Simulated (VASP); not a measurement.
# MgSn2N2 (Immm) in VASP: single point with PBE

Aim: the single point of MgSn2N2 with PBE.

All numbers are computed with VASP 6.6.1; they aren't measurements. Logs are shortened: lines on timing, memory, paths and dates and some standing lists are left out, and cuts for length are marked.

### 1 The cell of the first run

The structure is orthorhombic, space group Immm (No. 71). The conventional cell has a = 3.499 Å, b = 4.398 Å, c = 13.889 Å, α = 90.00°, β = 90.00°, γ = 90.00°. Mg (site symmetry mmm) has 4 Sn at 3.10 Å and 2 Mg at 3.50 Å and 10 N at 3.83 to 4.19 Å within 4.2 Å. Within 2.9 Å of Sn (site symmetry mm2) lie 4 N at 2.16 to 2.27 Å. N (site symmetry mm2) has 4 Sn at 2.16 to 2.27 Å and 4 N at 2.90 Å within 3.0 Å.

The cell was generated, and may not be a known phase.

### 2 Single point, PBE

Input file INCAR:

```
PREC = Accurate
ENCUT = 600
EDIFF = 1E-6
ISMEAR = 0
SIGMA = 0.15
LREAL = F
LASPH = T
NELM = 120
ALGO = Normal
ISIF = 2
LWAVE = F
LCHARG = T
GGA = PE
LELF = T
LVHAR = T
NBANDS = 28
GGA_COMPAT = F
```

Input file KPOINTS:

```
regular mesh
0
Gamma
  4 4 4
```

Input file POSCAR:

```
MgSn2N2
1.0
   -1.7497426187      2.1990526128      6.9444153163
    1.7497426187     -2.1990526128      6.9444153163
    1.7497426187      2.1990526128     -6.9444153163
Mg Sn N
1 2 2
Direct
    0.0000000000      0.0000000000      0.0000000000
    0.8157829122      0.3157829122      0.5000000000
    0.1842170878      0.6842170878      0.5000000000
    0.7241430352      0.7241430352      0.0000000000
    0.2758569648      0.2758569648      0.0000000000
```

Potentials or basis: VASP PAW PBE potentials, release 64 (Mg, Sn_d, N).

Command:

```bash
cat potpaw_PBE.64/Mg/POTCAR potpaw_PBE.64/Sn_d/POTCAR potpaw_PBE.64/N/POTCAR > POTCAR
mpirun -np 1 vasp_std > vasp.out
```

OUTCAR:

```text
PREC = Accurate
   ENCUT = 600
   EDIFF = 1E-6
   ISMEAR = 0
   LREAL = F
   LASPH = T
   NELM = 120
   ISIF = 2
   GGA = PE

 ion  position               nearest neighbor table
   1  0.000  0.000  0.000-   2 3.10   3 3.10   3 3.10   2 3.10
   2  0.816  0.316  0.500-   4 2.16   4 2.16   5 2.27   5 2.27   1 3.10   1 3.10   3 3.35   3 3.35
                             3 3.35   3 3.35
   3  0.184  0.684  0.500-   5 2.16   5 2.16   4 2.27   4 2.27   1 3.10   1 3.10   2 3.35   2 3.35
                             2 3.35   2 3.35
   4  0.724  0.724  0.000-   2 2.16   2 2.16   3 2.27   3 2.27
   5  0.276  0.276  0.000-   3 2.16   3 2.16   2 2.27   2 2.27

  LATTYP: Found a body centered orthorhombic cell.
 ALAT       =     3.4994852374
 B/A-ratio  =     1.2567863349
 C/A-ratio  =     3.9688210381

  Lattice vectors:

 A1 = (  -1.7497426187,   2.1990526128,   6.9444153163)
 A2 = (   1.7497426187,  -2.1990526128,   6.9444153163)
 A3 = (   1.7497426187,   2.1990526128,  -6.9444153163)

Analysis of symmetry for initial positions (statically):
=====================================================================
 Subroutine PRICEL returns:
 Original cell was already a primitive cell.

 Routine SETGRP: Setting up the symmetry group for a
 body centered orthorhombic supercell.

 Subroutine GETGRP returns: Found  8 space group operations
 (whereof  8 operations were pure point group operations)
 out of a pool of  8 trial point group operations.

The static configuration has the point symmetry D_2h.

Analysis of symmetry for dynamics (positions and initial velocities):
=====================================================================
 Subroutine PRICEL returns:
 Original cell was already a primitive cell.

 Routine SETGRP: Setting up the symmetry group for a
 body centered orthorhombic supercell.

 Subroutine GETGRP returns: Found  8 space group operations
 (whereof  8 operations were pure point group operations)
 out of a pool of  8 trial point group operations.

The dynamic configuration has the point symmetry D_2h.

 Subroutine INISYM returns: Found  8 space group operations
 (whereof  8 operations are pure point group operations),
 and found     1 'primitive' translations

----------------------------------------------------------------------------------------

                                     Primitive cell

  volume of cell :     106.8822

  direct lattice vectors                    reciprocal lattice vectors
    -1.749742619  2.199052613  6.944415316     0.000000000  0.227370640  0.072000302
     1.749742619 -2.199052613  6.944415316     0.285756313  0.000000000  0.072000302
     1.749742619  2.199052613 -6.944415316     0.285756313  0.227370640  0.000000000

  length of vectors
     7.491484213  7.491484213  7.491484213     0.238498326  0.294687485  0.365176777

  position of ions in fractional coordinates (direct lattice)
     0.000000000  0.000000000  0.000000000
     0.815782912  0.315782912  0.500000000
     0.184217088  0.684217088  0.500000000
     0.724143035  0.724143035  0.000000000
     0.275856965  0.275856965  0.000000000

  ion indices of the primitive-cell ions
   primitive index   ion index
                 1           1
                 2           2
                 3           3
                 4           4
                 5           5

----------------------------------------------------------------------------------------

 KPOINTS: regular mesh

Automatic generation of k-mesh.
 Grid dimensions read from file:
 generate k-points for:    4    4    4

 Generating k-lattice:

  Cartesian coordinates                     Fractional coordinates (reciprocal lattice)
     0.000000000  0.056842660  0.018000076     0.250000000  0.000000000  0.000000000
     0.071439078  0.000000000  0.018000076    -0.000000000  0.250000000  0.000000000
     0.071439078  0.056842660  0.000000000    -0.000000000  0.000000000  0.250000000

  Length of vectors
     0.059624581  0.073671871  0.091294194

  Shift w.r.t. Gamma in fractional coordinates (k-lattice)
     0.000000000  0.000000000  0.000000000

 Subroutine IBZKPT returns following result:
 ===========================================

 Found     18 irreducible k-points:

 Following reciprocal coordinates:
            Coordinates               Weight
  0.000000  0.000000  0.000000      1.000000
  0.250000  0.000000  0.000000      4.000000
  0.500000  0.000000  0.000000      2.000000
 -0.000000  0.250000  0.000000      4.000000
  0.250000  0.250000  0.000000      8.000000
  0.500000  0.250000  0.000000      8.000000
[... 10 lines left out ...]
 -0.250000 -0.250000  0.250000      2.000000
  0.500000  0.500000  0.500000      1.000000
   k-points           NKPTS =     18   k-points in BZ     NKDIM =     18   number of bands    NBANDS=     28
   number of dos      NEDOS =    301   number of ions     NIONS =      5
   total plane-waves  NPLWV = 216000
   dimension x,y,z NGX =    60 NGY =   60 NGZ =   60
   dimension x,y,z NGXF=   120 NGYF=  120 NGZF=  120
   ions per type =               1   2   2
   NGX,Y,Z   is equivalent  to a cutoff of  13.31, 13.31, 13.31 a.u.
   NGXF,Y,Z  is equivalent  to a cutoff of  26.63, 26.63, 26.63 a.u.
 SYSTEM =  unknown system
   PREC   = accura    normal or accurate (medium, high low for compatibility)
   ISTART =      0    job   : 0-new  1-cont  2-samecut
   ICHARG =      2    charge: 1-file 2-atom 10-const
   ISPIN  =      1    spin polarized calculation?
   LNONCOLLINEAR =      F non collinear calculations
   LSORBIT =      F    spin-orbit coupling
   LASPH  =      T    aspherical Exc in radial PAW
   ENCUT  =  600.0 eV  44.10 Ry    6.64 a.u.  14.96 14.96 14.96*2*pi/ulx,y,z
   NELM   =    120;   NELMIN=  2; NELMDL= -5     # of ELM steps
   EDIFF  = 0.1E-05   stopping-criterion for ELM
   LREAL  =      F    real-space projection
   EDIFFG = 0.1E-04   stopping-criterion for IOM
   NSW    =      0    number of steps for IOM
   IBRION =     -1    ionic relax: 0-MD 1-quasi-New 2-CG
   NFREE  =      0    steps in history (QN), initial steepest desc. (CG)
   ISIF   =      2    stress and relaxation
   ISYM   =      2    0-nonsym 1-usesym 2-fastsym
   POTIM  = 0.5000    time-step for ionic-motion
   TEBEG  =    0.0;   TEEND  =   0.0 temperature during run
   PSTRESS=    0.0 pullay stress
   NELECT =      40.0000    total number of electrons
   NUPDOWN=      -1.0000    fix difference up-down
   EMIN   =  10.00;   EMAX   =-10.00  energy-range for DOS
   EFERMI =   0.00;   METHOD = LEGACY
   ISMEAR =     0;   SIGMA  =   0.15  broadening in eV -4-tet -1-fermi 0-gaus
   EFERMI_NEDOS =   21; number of points for ismear=-14 and -15
   IALGO  =     38    algorithm
   IMIX   =      4    mixing-type and parameters
     AMIX     =   0.40;   BMIX     =  1.00
     AMIX_MAG =   1.60;   BMIX_MAG =  1.00
  volume/ion in A,a.u.               =      21.38       144.26
  Fermi-wavevector in a.u.,A,eV,Ry     =   1.179758  2.229420 18.936989  1.391829
  Thomas-Fermi vector in A             =   2.316063
   LORBIT       =      0    0 simple, 1 ext, 2 COOP (PROOUT), +10 PAW based schemes
   GGA     = PE    functional components
   LHFCALC =     F    Hartree Fock is set to
   AEXX    =    0.0000 exact exchange contribution
   IVDW    =     0    specifies the selected vdW correction
   LEPSILON=     F    determine dielectric tensor
   LRPA    =     F    only Hartree local field effects (RPA)
 non-spin polarized calculation
 Gauss-broadening in eV      SIGMA  =   0.15
  energy-cutoff  :      600.00
  volume of cell :      106.88
 maximum number of plane-waves:      3594
   NGX = 29   NGY = 29   NGZ = 29

 number of electron      40.0000001 magnetization

 Free energy of the ion-electron system (eV)
  ---------------------------------------------------
  ext. energy  EPLUGINS =         0.00000000
  ---------------------------------------------------
  free energy    TOTEN  =       -23.83800065 eV

  energy without entropy =      -23.81287006  energy(sigma->0) =      -23.82543535

 E-fermi :   4.6069     XC(G=0):  -8.9945

 val. band max:        4.5116353442   @ k =   0.2500   0.5000   0.0000
 cond. band min:       4.6232580596   @ k =   0.5000   0.5000   0.0000
 fundamental gap:      0.1116227153
 Fermi energy:         4.6069259003

 k-point     1 :       0.0000    0.0000    0.0000
  band No.  band energies     occupation
      1     -16.6012      2.00000
      2     -16.3944      2.00000
      3     -16.3697      2.00000
      4     -16.3609      2.00000
      5     -16.3598      2.00000
      6     -16.3196      2.00000
[... 20 lines left out ...]
     27      11.3577      0.00000
     28      12.0769      0.00000

 k-point     2 :       0.2500    0.0000    0.0000
  band No.  band energies     occupation
      1     -16.5493      2.00000
      2     -16.3945      2.00000
      3     -16.3832      2.00000
      4     -16.3646      2.00000
      5     -16.3594      2.00000
      6     -16.3347      2.00000
[... 20 lines left out ...]
     27      11.5130      0.00000
     28      12.1356      0.00000

 k-point     3 :       0.5000    0.0000    0.0000
  band No.  band energies     occupation
      1     -16.4523      2.00000
      2     -16.4522      2.00000
      3     -16.3869      2.00000
      4     -16.3869      2.00000
      5     -16.3255      2.00000
      6     -16.3251      2.00000
[... 20 lines left out ...]
     27      11.0782      0.00000
     28      11.4079      0.00000

 k-point     4 :      -0.0000    0.2500    0.0000
  band No.  band energies     occupation
      1     -16.5935      2.00000
      2     -16.4332      2.00000
      3     -16.3740      2.00000
      4     -16.3550      2.00000
      5     -16.3456      2.00000
      6     -16.3250      2.00000
[... 20 lines left out ...]
     27      11.0767      0.00000
     28      11.6237      0.00000

 k-point     5 :       0.2500    0.2500    0.0000
  band No.  band energies     occupation
      1     -16.5518      2.00000
      2     -16.4498      2.00000
      3     -16.3675      2.00000
      4     -16.3422      2.00000
      5     -16.3279      2.00000
      6     -16.3178      2.00000
[... 20 lines left out ...]
     27      11.4458      0.00000
     28      11.7509      0.00000

 k-point     6 :       0.5000    0.2500    0.0000
  band No.  band energies     occupation
      1     -16.4874      2.00000
      2     -16.4873      2.00000
      3     -16.3396      2.00000
      4     -16.3395      2.00000
      5     -16.3059      2.00000
      6     -16.3055      2.00000
[... 277 lines left out ...]
      5     -16.3256      2.00000
      6     -16.3250      2.00000
[... 20 lines left out ...]
     27      11.3027      0.00000
     28      11.4141      0.00000

 k-point    16 :       0.5000   -0.2500    0.2500
  band No.  band energies     occupation
      1     -16.5494      2.00000
      2     -16.3946      2.00000
      3     -16.3831      2.00000
      4     -16.3650      2.00000
      5     -16.3594      2.00000
      6     -16.3353      2.00000
[... 20 lines left out ...]
     27      11.4150      0.00000
     28      11.8758      0.00000

 k-point    17 :      -0.2500   -0.2500    0.2500
  band No.  band energies     occupation
      1     -16.6012      2.00000
      2     -16.3944      2.00000
      3     -16.3698      2.00000
      4     -16.3616      2.00000
      5     -16.3597      2.00000
      6     -16.3196      2.00000
[... 20 lines left out ...]
     27      10.8500      0.00000
     28      11.9202      0.00000

 k-point    18 :       0.5000    0.5000    0.5000
  band No.  band energies     occupation
      1     -16.6013      2.00000
      2     -16.3944      2.00000
      3     -16.3699      2.00000
      4     -16.3621      2.00000
      5     -16.3596      2.00000
      6     -16.3196      2.00000
[... 20 lines left out ...]
     27      10.5822      0.00000
     28      11.1895      0.00000

------------------------ aborting loop because EDIFF is reached ----------------------------------------

  FORCE on cell =-STRESS in cart. coord.  units (eV):
  Direction    XX          YY          ZZ          XY          YZ          ZX
  --------------------------------------------------------------------------------------
  -------------------------------------------------------------------------------------
  Total       -0.0221187      0.0394652      0.0464453      0.0000000      0.0000000      0.0000000
  in kB       -0.3315619      0.5915881      0.6962211      0.0000000      0.0000000      0.0000000
  external PRESSURE =       0.3187491 kB  Pullay stress =       0.0000000 kB

 VOLUME and BASIS-vectors are now :
 -----------------------------------------------------------------------------
  energy-cutoff  :      600.00
  volume of cell :      106.88
      direct lattice vectors                 reciprocal lattice vectors
    -1.749742619  2.199052613  6.944415316     0.000000000  0.227370640  0.072000302
     1.749742619 -2.199052613  6.944415316     0.285756313  0.000000000  0.072000302
     1.749742619  2.199052613 -6.944415316     0.285756313  0.227370640  0.000000000

 POSITION                                       TOTAL-FORCE (eV/Angst)
 -----------------------------------------------------------------------------------
      0.00000      0.00000      0.00000         0.000000      0.000000     -0.000000
     -0.00000      2.19905      4.38586        -0.000000     -0.000000      0.029466
      1.74974      0.00000      2.55856         0.000000      0.000000     -0.029466
      0.00000      0.00000     10.05750        -0.000000      0.000000     -0.009459
      0.00000      0.00000      3.83133         0.000000      0.000000      0.009459
 -----------------------------------------------------------------------------------
    total drift:                                0.000000     -0.000000      0.000000

  FREE ENERGIE OF THE ION-ELECTRON SYSTEM (eV)
  ---------------------------------------------------
  free  energy   TOTEN  =       -23.8380006460 eV

  energy  without entropy=      -23.8128700586  energy(sigma->0) =      -23.82543535
```

Wall time 3 min (1 thread of Intel Xeon (Emerald Rapids), shared host); peak memory 0.52 GiB.

What came out:

```yaml
Free_energy: -23.8380 eV
Pressure: 0.0 GPa
Largest_force: 0.029 eV/Å
Band_gap_on_the_k_mesh: zero (bands 20 and 21 overlap by 0.55 eV)
```

Forces in eV/Å, atoms in the order of the input:
```
Mg   0.000  0.000  0.000
Sn   0.000  0.000  0.029
Sn   0.000  0.000 -0.029
N    0.000  0.000 -0.009
N    0.000  0.000  0.009
```

Stress tensor (GPa, compression positive):
```
-0.03  0.00  0.00
 0.00  0.06  0.00
 0.00  0.00  0.07
```

Levels at points of the mesh, in eV from the Fermi level:
```
           k point  band 17  band 18  band 19  band 20  band 21  band 22  band 23  band 24
(0.00, 0.00, 0.00)    -2.00    -1.63    -0.86     0.23     0.84     2.16     2.97     4.46
(0.50, 0.00, 0.00)    -2.22    -2.21    -2.13    -1.23     0.55     2.79     3.88     5.35
(0.00, 0.50, 0.00)    -3.65    -3.64    -1.41    -1.00     0.08     1.69     3.25     5.16
(0.50, 0.50, 0.00)    -2.46    -1.76    -0.19     0.02     0.27     1.76     2.21     3.24
(0.50, 0.50, 0.50)    -2.41    -1.78    -1.60    -0.86     1.43     3.45     3.99     4.12
```

Caveat: the k points lie up to 0.46 Å⁻¹ apart, too coarse for converged energies and pressures of a metal; spin-orbit coupling is left out, which moves the levels of the heavy elements.

The gap in the log of VASP goes by the Fermi energy; the results here count the filled bands.